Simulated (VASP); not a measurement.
# AgCl (Fm-3m) in VASP: relaxation of cell and atoms with PBE+D3(BJ)

Aim: the relaxation of cell and atoms of AgCl with PBE+D3(BJ).

All numbers are computed with VASP 6.6.1; they aren't measurements. Logs are shortened: lines on timing, memory, paths and dates and some standing lists are left out, and cuts for length are marked.

## Step 1: The cell of the first run

It takes space group Fm-3m (No. 225, cubic). Conventional cell: a = 5.545 Å, b = 5.545 Å, c = 5.545 Å, α = 90.00°, β = 90.00°, γ = 90.00°. Within 3.7 Å of Ag (site symmetry m-3m) lie 6 Cl at 2.77 Å. Cl (site symmetry m-3m) has 6 Ag at 2.77 Å within 3.7 Å.

## Step 2: Relaxation of cell and atoms, PBE+D3(BJ)

File INCAR:

```
ALGO = Normal
EDIFF = 1E-7
EDIFFG = -0.02
ENCUT = 500
GGA = PE
GGA_COMPAT = False
IBRION = 2
ISIF = 3
ISMEAR = 0
IVDW = 12
LASPH = True
LCHARG = False
LREAL = False
LWAVE = False
NELM = 120
NELMIN = 4
NSW = 70
PREC = Accurate
SIGMA = 0.02
```

File KPOINTS:

```
k-points
0
Gamma
  8 8 8
```

File POSCAR:

```
AgCl
1.0
    0.0000000000      2.7726630000      2.7726630000
    2.7726630000      0.0000000000      2.7726630000
    2.7726630000      2.7726630000      0.0000000000
Ag Cl
1 1
Direct
    0.0000000000      0.0000000000      0.0000000000
    0.5000000000      0.5000000000      0.5000000000
```

Potentials or basis: VASP PAW PBE potentials, release 64 (Ag, Cl).

Run with:

```bash
cat potpaw_PBE.64/Ag/POTCAR potpaw_PBE.64/Cl/POTCAR > POTCAR
mpirun -np 1 vasp_std > vasp.out
```

OUTCAR:

```text
EDIFF = 1E-7
   EDIFFG = -0.02
   ENCUT = 500
   GGA = PE
   IBRION = 2
   ISIF = 3
   ISMEAR = 0
   IVDW = 12
   LASPH = True
   LREAL = False
   NELM = 120
   NELMIN = 4
   NSW = 70
   PREC = Accurate
 IVDW          = 12

 ion  position               nearest neighbor table
   1  0.000  0.000  0.000-   2 2.77   2 2.77   2 2.77   2 2.77   2 2.77   2 2.77
   2  0.500  0.500  0.500-   1 2.77   1 2.77   1 2.77   1 2.77   1 2.77   1 2.77

  LATTYP: Found a face centered cubic cell.
 ALAT       =     5.5453260000

  Lattice vectors:

 A1 = (   0.0000000000,   2.7726630000,   2.7726630000)
 A2 = (   2.7726630000,   0.0000000000,   2.7726630000)
 A3 = (   2.7726630000,   2.7726630000,   0.0000000000)

Analysis of symmetry for initial positions (statically):
=====================================================================
 Subroutine PRICEL returns:
 Original cell was already a primitive cell.

 Routine SETGRP: Setting up the symmetry group for a
 face centered cubic supercell.

 Subroutine GETGRP returns: Found 48 space group operations
 (whereof 48 operations were pure point group operations)
 out of a pool of 48 trial point group operations.

The static configuration has the point symmetry O_h .

Analysis of symmetry for dynamics (positions and initial velocities):
=====================================================================
 Subroutine PRICEL returns:
 Original cell was already a primitive cell.

 Routine SETGRP: Setting up the symmetry group for a
 face centered cubic supercell.

 Subroutine GETGRP returns: Found 48 space group operations
 (whereof 48 operations were pure point group operations)
 out of a pool of 48 trial point group operations.

The dynamic configuration has the point symmetry O_h .

 Subroutine INISYM returns: Found 48 space group operations
 (whereof 48 operations are pure point group operations),
 and found     1 'primitive' translations

----------------------------------------------------------------------------------------

                                     Primitive cell

  volume of cell :      42.6306

  direct lattice vectors                    reciprocal lattice vectors
     0.000000000  2.772663000  2.772663000    -0.180332049  0.180332049  0.180332049
     2.772663000  0.000000000  2.772663000     0.180332049 -0.180332049  0.180332049
     2.772663000  2.772663000  0.000000000     0.180332049  0.180332049 -0.180332049

  length of vectors
     3.921137618  3.921137618  3.921137618     0.312344271  0.312344271  0.312344271

  position of ions in fractional coordinates (direct lattice)
     0.000000000  0.000000000  0.000000000
     0.500000000  0.500000000  0.500000000

  ion indices of the primitive-cell ions
   primitive index   ion index
                 1           1
                 2           2

----------------------------------------------------------------------------------------

 KPOINTS: k-points

Automatic generation of k-mesh.
 Grid dimensions read from file:
 generate k-points for:    8    8    8

 Generating k-lattice:

  Cartesian coordinates                     Fractional coordinates (reciprocal lattice)
    -0.022541506  0.022541506  0.022541506     0.125000000  0.000000000  0.000000000
     0.022541506 -0.022541506  0.022541506     0.000000000  0.125000000  0.000000000
     0.022541506  0.022541506 -0.022541506     0.000000000  0.000000000  0.125000000

  Length of vectors
     0.039043034  0.039043034  0.039043034

  Shift w.r.t. Gamma in fractional coordinates (k-lattice)
     0.000000000  0.000000000  0.000000000

 Subroutine IBZKPT returns following result:
 ===========================================

 Found     29 irreducible k-points:

 Following reciprocal coordinates:
[... 82 lines left out ...]
   NGX = 15   NGY = 15   NGZ = 15

--------------------------------------- Ionic step        1  -------------------------------------------

 number of electron      18.0000005 magnetization

 Free energy of the ion-electron system (eV)
  ---------------------------------------------------
  ext. energy  EPLUGINS =         0.00000000
  ---------------------------------------------------
  free energy    TOTEN  =        -5.39417648 eV

  energy without entropy =       -5.39417648  energy(sigma->0) =       -5.39417648

 E-fermi :   3.9732     XC(G=0):  -9.9682

 val. band max:        3.8240648934   @ k =   0.5000   0.0000   0.0000
 cond. band min:       4.7326307981   @ k =   0.0000   0.0000   0.0000
 fundamental gap:      0.9085659047
 Fermi energy:         3.9732401712

 k-point     1 :       0.0000    0.0000    0.0000
  band No.  band energies     occupation
      1     -11.3280      2.00000
      2       1.3827      2.00000
      3       1.3827      2.00000
      4       1.3827      2.00000
      5       1.4237      2.00000
      6       1.4237      2.00000
      7       1.4996      2.00000
      8       1.4996      2.00000
      9       1.4996      2.00000
     10       4.7326      0.00000
     11      14.6787      0.00000
     12      14.6787      0.00000
     13      14.6787      0.00000
[... 356 lines left out ...]
      2      -1.0033      2.00000
      3      -0.2648      2.00000
      4      -0.2202      2.00000
      5       1.6843      2.00000
      6       1.7517      2.00000
      7       2.0006      2.00000
      8       2.8369      2.00000
      9       3.3403      2.00000
     10       8.7981      0.00000
     11       9.5062      0.00000
     12      11.9247      0.00000
     13      12.3599      0.00000

 [... further k-points ...]

------------------------ aborting loop because EDIFF is reached ----------------------------------------

 Edisp (eV)   -0.66318

 E8    (eV) :    -0.2663

  FORCE on cell =-STRESS in cart. coord.  units (eV):
  Direction    XX          YY          ZZ          XY          YZ          ZX
  --------------------------------------------------------------------------------------
  -------------------------------------------------------------------------------------
  Total      -0.27426    -0.27426    -0.27426    -0.00000     0.00000    -0.00000
  in kB     -10.30758   -10.30758   -10.30758    -0.00000     0.00000    -0.00000
  external pressure =      -10.31 kB  Pullay stress =        0.00 kB

 VOLUME and BASIS-vectors are now :
 -----------------------------------------------------------------------------
  energy-cutoff  :      500.00
  volume of cell :       42.63
      direct lattice vectors                 reciprocal lattice vectors
     0.000000000  2.772663000  2.772663000    -0.180332049  0.180332049  0.180332049
     2.772663000  0.000000000  2.772663000     0.180332049 -0.180332049  0.180332049
     2.772663000  2.772663000  0.000000000     0.180332049  0.180332049 -0.180332049

 POSITION                                       TOTAL-FORCE (eV/Angst)
 -----------------------------------------------------------------------------------
      0.00000      0.00000      0.00000         0.000000      0.000000      0.000000
      2.77266      2.77266      2.77266        -0.000000     -0.000000     -0.000000
 -----------------------------------------------------------------------------------
    total drift:                               -0.000000      0.000000      0.000000

  FREE ENERGIE OF THE ION-ELECTRON SYSTEM (eV)
  ---------------------------------------------------
  free  energy   TOTEN  =        -6.0573613621 eV

  energy  without entropy=       -6.0573613621  energy(sigma->0) =       -6.05736136

--------------------------------------- Ionic step        2  -------------------------------------------

 number of electron      18.0000005 magnetization

 Free energy of the ion-electron system (eV)
  ---------------------------------------------------
  ext. energy  EPLUGINS =         0.00000000
  ---------------------------------------------------
  free energy    TOTEN  =        -5.38358968 eV

  energy without entropy =       -5.38358968  energy(sigma->0) =       -5.38358968

 E-fermi :   4.2300     XC(G=0): -10.0729

 val. band max:        4.0797829534   @ k =   0.5000   0.0000   0.0000
 cond. band min:       4.9844707738   @ k =   0.0000   0.0000   0.0000
 fundamental gap:      0.9046878203
 Fermi energy:         4.2300261206

 k-point     1 :       0.0000    0.0000    0.0000
  band No.  band energies     occupation
      1     -11.2082      2.00000
      2       1.5566      2.00000
      3       1.5566      2.00000
      4       1.5566      2.00000
      5       1.5987      2.00000
      6       1.5987      2.00000
      7       1.6717      2.00000
      8       1.6717      2.00000
      9       1.6717      2.00000
     10       4.9845      0.00000
     11      14.9255      0.00000
     12      14.9255      0.00000
     13      14.9255      0.00000
[... 356 lines left out ...]
      2      -0.9058      2.00000
      3      -0.1444      2.00000
      4      -0.0949      2.00000
      5       1.8742      2.00000
      6       1.9441      2.00000
      7       2.2009      2.00000
      8       3.0621      2.00000
      9       3.5753      2.00000
     10       9.0877      0.00000
     11       9.7367      0.00000
     12      12.1948      0.00000
     13      12.6136      0.00000

 [... further k-points ...]

------------------------ aborting loop because EDIFF is reached ----------------------------------------

 Edisp (eV)   -0.67676

 E8    (eV) :    -0.2717

  FORCE on cell =-STRESS in cart. coord.  units (eV):
  Direction    XX          YY          ZZ          XY          YZ          ZX
  --------------------------------------------------------------------------------------
  -------------------------------------------------------------------------------------
  Total      -0.02273    -0.02273    -0.02273     0.00000     0.00000     0.00000
  in kB      -0.87132    -0.87132    -0.87132     0.00000     0.00000     0.00000
  external pressure =       -0.87 kB  Pullay stress =        0.00 kB

 VOLUME and BASIS-vectors are now :
 -----------------------------------------------------------------------------
  energy-cutoff  :      500.00
  volume of cell :       41.79
      direct lattice vectors                 reciprocal lattice vectors
     0.000000000  2.754320205  2.754320205    -0.181532996  0.181532996  0.181532996
     2.754320205  0.000000000  2.754320205     0.181532996 -0.181532996  0.181532996
     2.754320205  2.754320205 -0.000000000     0.181532996  0.181532996 -0.181532996

 POSITION                                       TOTAL-FORCE (eV/Angst)
 -----------------------------------------------------------------------------------
      0.00000      2.75432      2.75432         0.000000     -0.000000      0.000000
      2.75432      2.75432      2.75432         0.000000      0.000000     -0.000000
 -----------------------------------------------------------------------------------
    total drift:                                0.000000      0.000000      0.000000

  FREE ENERGIE OF THE ION-ELECTRON SYSTEM (eV)
  ---------------------------------------------------
  free  energy   TOTEN  =        -6.0603531397 eV

  energy  without entropy=       -6.0603531397  energy(sigma->0) =       -6.06035314

 reached required accuracy - stopping structural energy minimisation
```

Wall time 25 s (1 thread of Intel Xeon 8481C, shared host); peak memory 0.19 GiB.

Results:

```
Free energy                           : -6.0604 eV
Relaxed volume                        : 20.90 Å³/atom
Relaxed cell                          : a = 3.895 Å, b = 3.895 Å, c = 3.895 Å, α = 60.00°, β = 60.00°, γ = 60.00°
Space group after relaxing (to 0.1 Å) : Fm-3m (No. 225)
Energy gained by relaxing             : 1.5 meV/atom
Ionic steps                           : 2
Pressure after relaxing               : -0.1 GPa
Band gap on the k mesh                : 0.90 eV (least direct gap 3.25 eV)
Dispersion energy per atom            : -0.338 eV
```

The path:
```tsv
step	energy change (eV)	largest force (eV/Å)	pressure (GPa)	volume (Å³)
1	0.0000	0.0000	-1.03	42.63
2	-0.0030	0.0000	-0.09	41.79
```

Final structure:
```cif
data_structure
_symmetry_space_group_name_H-M 'P 1'
_symmetry_Int_Tables_number 1
_cell_length_a 3.8952
_cell_length_b 3.8952
_cell_length_c 3.8952
_cell_angle_alpha 60.000
_cell_angle_beta 60.000
_cell_angle_gamma 60.000
_cell_volume 41.79
loop_
_atom_site_label
_atom_site_type_symbol
_atom_site_fract_x
_atom_site_fract_y
_atom_site_fract_z
_atom_site_occupancy
Ag1 Ag 0.00000 0.00000 0.00000 1
Cl1 Cl 0.50000 0.50000 0.50000 1
```

Levels at points of the mesh, in eV from the valence-band top:
| k point | band 6 | band 7 | band 8 | band 9 | band 10 | band 11 | band 12 | band 13 |
| --- | --- | --- | --- | --- | --- | --- | --- | --- |
| (0.00, 0.00, 0.00) | -2.48 | -2.41 | -2.41 | -2.41 | 0.90 | 10.85 | 10.85 | 10.85 |
| (0.50, 0.00, 0.00) | -2.14 | -1.81 | 0.00 | 0.00 | 4.19 | 6.65 | 7.63 | 7.63 |
| (0.50, 0.50, 0.00) | -2.28 | -2.01 | -2.01 | -1.91 | 2.35 | 8.00 | 8.70 | 11.62 |

A k mesh can miss the band edges.
